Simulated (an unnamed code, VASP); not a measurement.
## One calculation of HfO2, two programs

The input POSCAR:

```
HfO2
1.0
    0.0000000000      2.5291823190      2.5291823190
    2.5291823190      0.0000000000      2.5291823190
    2.5291823190      2.5291823190      0.0000000000
Hf O
1 2
Direct
    0.0000000000      0.0000000000      0.0000000000
    0.2500000000      0.2500000000      0.2500000000
    0.7500000000      0.7500000000      0.7500000000
```

The input INCAR.step1:

```
PREC     = Accurate       # precision mode
ENCUT    = 520            # plane-wave cutoff, eV
EDIFF    = 1E-5           # SCF threshold, eV
ISMEAR   = 1              # smearing method
SIGMA    = 0.001          # smearing width, eV
LREAL    = False          # projectors in reciprocal space
LASPH    = True           # aspherical terms in the spheres
NELM     = 60             # most SCF steps
ALGO     = Normal         # electronic algorithm
ISIF     = 2              # what is computed and relaxed
LWAVE    = True           # write WAVECAR
LCHARG   = False          # write CHGCAR
GGA      = PE             # functional
NBANDS   = 18             # bands
```

The input INCAR.step2:

```
PREC     = Accurate       # precision mode
ENCUT    = 520            # plane-wave cutoff, eV
EDIFF    = 1E-6           # SCF threshold, eV
ISMEAR   = 1              # smearing method
SIGMA    = 0.001          # smearing width, eV
LREAL    = False          # projectors in reciprocal space
LASPH    = True           # aspherical terms in the spheres
NELM     = 60             # most SCF steps
ALGO     = Normal         # electronic algorithm
ISIF     = 2              # what is computed and relaxed
LWAVE    = False          # write WAVECAR
LCHARG   = False          # write CHGCAR
GGA      = PE             # functional
LHFCALC  = True           # exact exchange
HFSCREEN = 0.2079         # screening, 1/A
PRECFOCK = Normal       
ISTART   = 1            
NBANDS   = 18             # bands
```

Contents of KPOINTS:

```
Automatic mesh
0
Gamma
  4 4 4
```

Input for the unnamed code:

```yaml
crystal:
  lattice:
    - [0.0, 2.529182319, 2.529182319]
    - [2.529182319, 0.0, 2.529182319]
    - [2.529182319, 2.529182319, 0.0]
  atoms:
    - { symbol: Hf, position: [0.0, 0.0, 0.0] }
    - { symbol: O, position: [0.25, 0.25, 0.25] }
    - { symbol: O, position: [0.75, 0.75, 0.75] }
kpoints:
  mp_grid: { grid: [4, 4, 4] }
hamiltonian:
  xc: hse06
scf:
  occupations: { method: methfessel_paxton, width: 0.001 }
  n_extra_bands: 4
output:
  forces: true
  stress: true
  eigenvalues: true
```

Alike in both runs: task single point; functional HSE06; k mesh 4 × 4 × 4; occupations methfessel-paxton of order 1, width 0.001 eV; no spin polarisation.

|  | VASP | unnamed code |
| --- | --- | --- |
| version | VASP 6.6.1 | unnamed code |
| potentials or method | VASP PAW PBE potentials, release 64 (Hf_pv, O) | plane waves |
| plane-wave cutoff (eV) | 520 | 420 |
| valence electrons in the cell | 22 | 38 |

|  | VASP | unnamed code | unnamed code less VASP |
| --- | --- | --- | --- |
| gap on the k mesh at the Fermi level (eV) | 5.36 | 5.41 | +0.044 |
| pressure (GPa) | -5.3 | -0.4 | +4.93 |

One of these differences is far larger than is usual between the two programs; its cause wasn't traced. The functional is the same, so the differences come from potentials, cutoffs and numerics. VASP's potentials hold 22 valence electrons a cell and the unnamed code's 38, so a difference there can come from the potentials and not from the codes. The unnamed code's warnings: stress exchange threshold loose, stress scf threshold loose.

The k mesh is coarse, so the values compare programs but aren't converged. Neither program's run includes spin-orbit coupling.

Time and hardware:

- unnamed code: 4 s of wall time on 4 threads of an Intel Xeon 6975P-C (Granite Rapids), started by `dft run input.yaml --threads 4 --pin off --max-ram 3686MiB --backend cpu --events-out ev --progress --plain --runs-dir out`.

Each run was timed once on a host shared with other jobs, which can slow it. A run may also have computed things that aren't shown. The unnamed code was a development build. These times show the scale of the cost.
